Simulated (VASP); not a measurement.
# ZrH4 (I4/m) in VASP: single point with PBE

Aim: the single point of ZrH4 with PBE.

Program: VASP 6.6.1. These are calculated values, not measurements. Logs are shortened: lines on timing, memory, paths and dates and some standing lists are left out, and cuts for length are marked.

### Step 1. The cell of the first run

It takes space group I4/m (No. 87, tetragonal). The conventional cell has a = 4.722 Å, b = 4.722 Å, c = 3.082 Å, α = 90.00°, β = 90.00°, γ = 90.00°. Within 2.8 Å of Zr (site symmetry 4/m) lie 12 H at 2.10 to 2.11 Å. H (site symmetry m) has 9 H at 2.03 to 2.30 Å and 3 Zr at 2.10 to 2.11 Å within 2.7 Å.

The cell was generated, and may not be a known phase.

### Step 2. Single point, PBE, collinear spin

INCAR

```
SYSTEM = ZrH4
ALGO     = Normal         ! electronic algorithm
EDIFF    = 1E-6           ! SCF threshold, eV
ENCUT    = 500            ! plane-wave cutoff, eV
GGA      = PE             ! functional
GGA_COMPAT= .False.      
ISIF     = 2              ! what is computed and relaxed
ISMEAR   = 0              ! smearing method
ISPIN    = 2              ! spin polarisation
LASPH    = .True.         ! aspherical terms in the spheres
LCHARG   = .False.        ! write CHGCAR
LMAXMIX  = 4              ! l up to which the mixer works
LORBIT   = 11             ! projections on sites
LREAL    = .False.        ! projectors in reciprocal space
LWAVE    = .False.        ! write WAVECAR
MAGMOM   = 1 0 0 0 0      ! initial moments
NBANDS   = 20             ! bands
NELM     = 200            ! most SCF steps
PREC     = Accurate       ! precision mode
SIGMA    = 0.1            ! smearing width, eV
```

KPOINTS

```
k-points
0
Gamma
  6 6 6
  0 0 0
```

POSCAR

```
ZrH4
1.0
   -2.3607870045      2.3607870045      1.5410314177
    2.3607870045     -2.3607870045      1.5410314177
    2.3607870045      2.3607870045     -1.5410314177
Zr H
1 4
Direct
    0.0000000000      0.0000000000      0.0000000000
    0.7833709556      0.3885472299      0.1719181854
    0.2166290444      0.6114527701      0.8280818146
    0.6114527701      0.7833709556      0.3948237257
    0.3885472299      0.2166290444      0.6051762743
```

Potentials or basis: VASP PAW PBE potentials, release 64 (Zr_sv, H).

Run with:

```
$ cat potpaw_PBE.64/Zr_sv/POTCAR potpaw_PBE.64/H/POTCAR > POTCAR
$ mpirun -np 1 vasp_std > vasp.out
```

OUTCAR:

```text
SYSTEM = ZrH4
   EDIFF = 1E-6
   ENCUT = 500
   GGA = PE
   ISIF = 2
   ISMEAR = 0
   ISPIN = 2
   LASPH = .True.
   LORBIT = 11
   LREAL = .False.
   NELM = 200
   PREC = Accurate

 ion  position               nearest neighbor table
   1  0.000  0.000  0.000-   2 2.10   3 2.10   5 2.10   4 2.10   3 2.11   2 2.11   5 2.11   4 2.11
                             4 2.11   5 2.11   3 2.11   2 2.11
   2  0.783  0.389  0.172-   1 2.10   1 2.11   1 2.11
   3  0.217  0.611  0.828-   1 2.10   1 2.11   1 2.11
   4  0.611  0.783  0.395-   1 2.10   1 2.11   1 2.11
   5  0.389  0.217  0.605-   1 2.10   1 2.11   1 2.11

  LATTYP: Found a body centered tetragonal cell.
 ALAT       =     4.7215740090
 C/A-ratio  =     0.6527617336

  Lattice vectors:

 A1 = (  -2.3607870045,   2.3607870045,   1.5410314177)
 A2 = (   2.3607870045,  -2.3607870045,   1.5410314177)
 A3 = (   2.3607870045,   2.3607870045,  -1.5410314177)

Analysis of symmetry for initial positions (statically):
=====================================================================
 Subroutine PRICEL returns:
 Original cell was already a primitive cell.

 Routine SETGRP: Setting up the symmetry group for a
 body centered tetragonal supercell.

 Subroutine GETGRP returns: Found  8 space group operations
 (whereof  8 operations were pure point group operations)
 out of a pool of 16 trial point group operations.

The static configuration has the point symmetry C_4h.

Analysis of symmetry for dynamics (positions and initial velocities):
=====================================================================
 Subroutine PRICEL returns:
 Original cell was already a primitive cell.

 Routine SETGRP: Setting up the symmetry group for a
 body centered tetragonal supercell.

 Subroutine GETGRP returns: Found  8 space group operations
 (whereof  8 operations were pure point group operations)
 out of a pool of 16 trial point group operations.

The dynamic configuration has the point symmetry C_4h.

Analysis of structural, dynamic, and magnetic symmetry:
=====================================================================
 Subroutine PRICEL returns:
 Original cell was already a primitive cell.

 Routine SETGRP: Setting up the symmetry group for a
 body centered tetragonal supercell.

 Subroutine GETGRP returns: Found  8 space group operations
 (whereof  8 operations were pure point group operations)
 out of a pool of 16 trial point group operations.

The overall configuration has the point symmetry C_4h.

 Subroutine INISYM returns: Found  8 space group operations
 (whereof  8 operations are pure point group operations),
 and found     1 'primitive' translations

----------------------------------------------------------------------------------------

                                     Primitive cell

  volume of cell :      34.3546

  direct lattice vectors                    reciprocal lattice vectors
    -2.360787005  2.360787005  1.541031418     0.000000000  0.211793779  0.324458018
     2.360787005 -2.360787005  1.541031418     0.211793779  0.000000000  0.324458018
     2.360787005  2.360787005 -1.541031418     0.211793779  0.211793779  0.000000000

  length of vectors
     3.677146773  3.677146773  3.677146773     0.387465625  0.387465625  0.299521634

  position of ions in fractional coordinates (direct lattice)
     0.000000000  0.000000000  0.000000000
     0.783370956  0.388547230  0.171918185
     0.216629044  0.611452770  0.828081815
     0.611452770  0.783370956  0.394823726
     0.388547230  0.216629044  0.605176274

  ion indices of the primitive-cell ions
   primitive index   ion index
                 1           1
                 2           2
                 3           3
                 4           4
                 5           5

----------------------------------------------------------------------------------------

 KPOINTS: k-points

Automatic generation of k-mesh.
 Grid dimensions read from file:
 generate k-points for:    6    6    6

 Generating k-lattice:

  Cartesian coordinates                     Fractional coordinates (reciprocal lattice)
     0.000000000  0.035298963  0.054076336     0.166666667 -0.000000000  0.000000000
     0.035298963  0.000000000  0.054076336    -0.000000000  0.166666667  0.000000000
     0.035298963  0.035298963  0.000000000     0.000000000  0.000000000  0.166666667

  Length of vectors
     0.064577604  0.064577604  0.049920272

  Shift w.r.t. Gamma in fractional coordinates (k-lattice)
     0.000000000  0.000000000  0.000000000

 Subroutine IBZKPT returns following result:
 ===========================================

 Found     36 irreducible k-points:

 Following reciprocal coordinates:
            Coordinates               Weight
  0.000000  0.000000  0.000000      1.000000
  0.166667 -0.000000  0.000000      8.000000
  0.333333 -0.000000  0.000000      8.000000
  0.500000 -0.000000  0.000000      4.000000
  0.166667  0.166667 -0.000000      8.000000
  0.333333  0.166667  0.000000      8.000000
[... 16 lines left out ...]
 -0.333333  0.333333 -0.166667      4.000000
 -0.166667  0.333333  0.166667      8.000000
 [... further k-points ...]
   k-points           NKPTS =     36   k-points in BZ     NKDIM =     36   number of bands    NBANDS=     20
   number of dos      NEDOS =    301   number of ions     NIONS =      5
   total plane-waves  NPLWV =  21952
   dimension x,y,z NGX =    28 NGY =   28 NGZ =   28
   dimension x,y,z NGXF=    56 NGYF=   56 NGZF=   56
   ions per type =               1   4
   NGX,Y,Z   is equivalent  to a cutoff of  12.66, 12.66, 12.66 a.u.
   NGXF,Y,Z  is equivalent  to a cutoff of  25.32, 25.32, 25.32 a.u.
 SYSTEM =  ZrH4
   PREC   = accura    normal or accurate (medium, high low for compatibility)
   ISTART =      0    job   : 0-new  1-cont  2-samecut
   ICHARG =      2    charge: 1-file 2-atom 10-const
   ISPIN  =      2    spin polarized calculation?
   LNONCOLLINEAR =      F non collinear calculations
   LSORBIT =      F    spin-orbit coupling
   LASPH  =      T    aspherical Exc in radial PAW
   ENCUT  =  500.0 eV  36.75 Ry    6.06 a.u.   6.70  6.70  6.70*2*pi/ulx,y,z
   NELM   =    200;   NELMIN=  2; NELMDL= -5     # of ELM steps
   EDIFF  = 0.1E-05   stopping-criterion for ELM
   LREAL  =      F    real-space projection
   EDIFFG = 0.1E-04   stopping-criterion for IOM
   NSW    =      0    number of steps for IOM
   IBRION =     -1    ionic relax: 0-MD 1-quasi-New 2-CG
   NFREE  =      0    steps in history (QN), initial steepest desc. (CG)
   ISIF   =      2    stress and relaxation
   ISYM   =      2    0-nonsym 1-usesym 2-fastsym
   POTIM  = 0.5000    time-step for ionic-motion
   TEBEG  =    0.0;   TEEND  =   0.0 temperature during run
   PSTRESS=    0.0 pullay stress
   NELECT =      16.0000    total number of electrons
   NUPDOWN=      -1.0000    fix difference up-down
   EMIN   =  10.00;   EMAX   =-10.00  energy-range for DOS
   EFERMI =   0.00;   METHOD = LEGACY
   ISMEAR =     0;   SIGMA  =   0.10  broadening in eV -4-tet -1-fermi 0-gaus
   EFERMI_NEDOS =   21; number of points for ismear=-14 and -15
   IALGO  =     38    algorithm
   IMIX   =      4    mixing-type and parameters
     AMIX     =   0.40;   BMIX     =  1.00
     AMIX_MAG =   1.60;   BMIX_MAG =  1.00
  volume/ion in A,a.u.               =       6.87        46.37
  Fermi-wavevector in a.u.,A,eV,Ry     =   1.268975  2.398015 21.909434  1.610298
  Thomas-Fermi vector in A             =   2.402041
   LORBIT       =     11    0 simple, 1 ext, 2 COOP (PROOUT), +10 PAW based schemes
   GGA     = PE    functional components
   LHFCALC =     F    Hartree Fock is set to
   AEXX    =    0.0000 exact exchange contribution
   IVDW    =     0    specifies the selected vdW correction
   LEPSILON=     F    determine dielectric tensor
   LRPA    =     F    only Hartree local field effects (RPA)
 spin polarized calculation
 Gauss-broadening in eV      SIGMA  =   0.10
  energy-cutoff  :      500.00
  volume of cell :       34.35
 maximum number of plane-waves:       889
   NGX = 13   NGY = 13   NGZ = 13

 number of electron      16.0000000 magnetization      -0.0003312

 number of electron      16.0000000 magnetization       0.0001127

 Free energy of the ion-electron system (eV)
  ---------------------------------------------------
  ext. energy  EPLUGINS =         0.00000000
  ---------------------------------------------------
  free energy    TOTEN  =       -23.13405991 eV

  energy without entropy =      -23.13338654  energy(sigma->0) =      -23.13372322

 E-fermi :   6.6998     XC(G=0): -10.9582

 val. band max:        6.6967115576   @ k =   0.0000   0.0000   0.0000
 cond. band min:       6.8897299898   @ k =   0.1667  -0.0000   0.0000
 fundamental gap:      0.1930184321
 Fermi energy:         6.6998297025

 spin component 1

 k-point     1 :       0.0000    0.0000    0.0000
  band No.  band energies     occupation
      1     -42.6915      1.00000
      2     -20.6169      1.00000
      3     -20.6169      1.00000
      4     -20.2791      1.00000
      5      -3.4575      1.00000
      6       2.3401      1.00000
[... 12 lines left out ...]
     19      27.1362      0.00000
     20      27.1362      0.00000

 k-point     2 :       0.1667   -0.0000    0.0000
  band No.  band energies     occupation
      1     -42.6673      1.00000
      2     -20.6316      1.00000
      3     -20.6216      1.00000
      4     -20.4889      1.00000
      5      -2.6988      1.00000
      6       2.4423      1.00000
[... 12 lines left out ...]
     19      24.5085      0.00000
     20      25.7441      0.00000
[... 465 lines left out ...]
      3     -20.6712      1.00000
      4     -20.3085      1.00000
      5      -1.4742      1.00000
      6       1.3797      1.00000
[... 12 lines left out ...]
     19      23.6702      0.00000
     20      25.8596      0.00000

 k-point    24 :      -0.1667    0.3333    0.1667
  band No.  band energies     occupation
      1     -42.6523      1.00000
      2     -20.7465      1.00000
      3     -20.7184      1.00000
      4     -20.5012      1.00000
      5      -1.2037      1.00000
      6       1.9766      1.00000
[... 12 lines left out ...]
     19      25.5141      0.00000
     20      25.7329      0.00000

 [... further k-points ...]

 spin component 2

 k-point     1 :       0.0000    0.0000    0.0000
  band No.  band energies     occupation
      1     -42.6918      1.00000
      2     -20.6170      1.00000
      3     -20.6170      1.00000
      4     -20.2792      1.00000
      5      -3.4576      1.00000
      6       2.3402      1.00000
[... 12 lines left out ...]
     19      27.1362      0.00000
     20      27.1362      0.00000

 k-point     2 :       0.1667   -0.0000    0.0000
  band No.  band energies     occupation
      1     -42.6676      1.00000
      2     -20.6317      1.00000
      3     -20.6217      1.00000
      4     -20.4890      1.00000
      5      -2.6989      1.00000
      6       2.4424      1.00000
[... 12 lines left out ...]
     19      24.5085      0.00000
     20      25.7441      0.00000
[... 465 lines left out ...]
      3     -20.6712      1.00000
      4     -20.3086      1.00000
      5      -1.4743      1.00000
      6       1.3797      1.00000
[... 12 lines left out ...]
     19      23.6702      0.00000
     20      25.8596      0.00000

 k-point    24 :      -0.1667    0.3333    0.1667
  band No.  band energies     occupation
      1     -42.6526      1.00000
      2     -20.7466      1.00000
      3     -20.7185      1.00000
      4     -20.5013      1.00000
      5      -1.2037      1.00000
      6       1.9766      1.00000
[... 12 lines left out ...]
     19      25.5141      0.00000
     20      25.7329      0.00000

 [... further k-points ...]
[... 5 lines left out ...]
  --------------------------------------------------------------------------------------
  -------------------------------------------------------------------------------------
  Total       -0.3778724     -0.3778724      0.3358067     -0.0000000     -0.0000000      0.0000000
  in kB      -17.6226259    -17.6226259     15.6608315     -0.0000001     -0.0000000      0.0000000
  external PRESSURE =      -6.5281401 kB  Pullay stress =       0.0000000 kB

 VOLUME and BASIS-vectors are now :
 -----------------------------------------------------------------------------
  energy-cutoff  :      500.00
  volume of cell :       34.35
      direct lattice vectors                 reciprocal lattice vectors
    -2.360787005  2.360787005  1.541031418     0.000000000  0.211793779  0.324458018
     2.360787005 -2.360787005  1.541031418     0.211793779  0.000000000  0.324458018
     2.360787005  2.360787005 -1.541031418     0.211793779  0.211793779  0.000000000

 POSITION                                       TOTAL-FORCE (eV/Angst)
 -----------------------------------------------------------------------------------
      0.00000      0.00000      0.00000         0.000000     -0.000000      0.000000
     -0.52623      1.33796      1.54103        -0.017553     -0.042089      0.000000
      2.88702      1.02283     -0.00000         0.017553      0.042089     -0.000000
      1.33796      0.52623      1.54103        -0.042089      0.017553     -0.000000
      1.02283      1.83455      0.00000         0.042089     -0.017553     -0.000000
 -----------------------------------------------------------------------------------
    total drift:                                0.000000      0.000000     -0.000000

  FREE ENERGIE OF THE ION-ELECTRON SYSTEM (eV)
  ---------------------------------------------------
  free  energy   TOTEN  =       -23.1340599068 eV

  energy  without entropy=      -23.1333865354  energy(sigma->0) =      -23.13372322

 total charge

# of ion       s       p       d       tot
------------------------------------------
    1        2.152   6.006   1.564   9.722
    2        0.546   0.009   0.000   0.556
    3        0.546   0.009   0.000   0.556
    4        0.546   0.009   0.000   0.556
    5        0.546   0.009   0.000   0.556
--------------------------------------------------
tot          4.338   6.043   1.564  11.945

 magnetization (x)

# of ion       s       p       d       tot
------------------------------------------
    1       -0.000   0.000   0.000   0.000
    2        0.000  -0.000   0.000   0.000
    3        0.000  -0.000   0.000   0.000
    4        0.000  -0.000   0.000   0.000
    5        0.000  -0.000   0.000   0.000
--------------------------------------------------
tot          0.000   0.000   0.000   0.000
```

Run time: 36 s. Hardware: 1 thread of Intel Xeon 8481C, shared host; peak memory 0.19 GiB.

What came out:

```yaml
Free_energy: -23.1341 eV
Pressure: -0.7 GPa
Largest_force: 0.046 eV/Å
Band_gap_on_the_k_mesh: zero (filled and empty bands touch)
Net_moment: 0.00 μB per cell
Valence_electrons_inside_the_program's_atomic_spheres: Zr 9.72; H 0.56
```

Forces in eV/Å, atoms in the order of the input:
```
Zr   0.000  0.000  0.000
H   -0.018 -0.042  0.000
H    0.018  0.042  0.000
H   -0.042  0.018  0.000
H    0.042 -0.018  0.000
```

Stress tensor (GPa, compression positive):
```
-1.76  0.00  0.00
 0.00 -1.76  0.00
 0.00  0.00  1.57
```

Caveat: the k points lie up to 0.41 Å⁻¹ apart.

The gap in the log of VASP goes by the Fermi energy; the results here count the filled bands.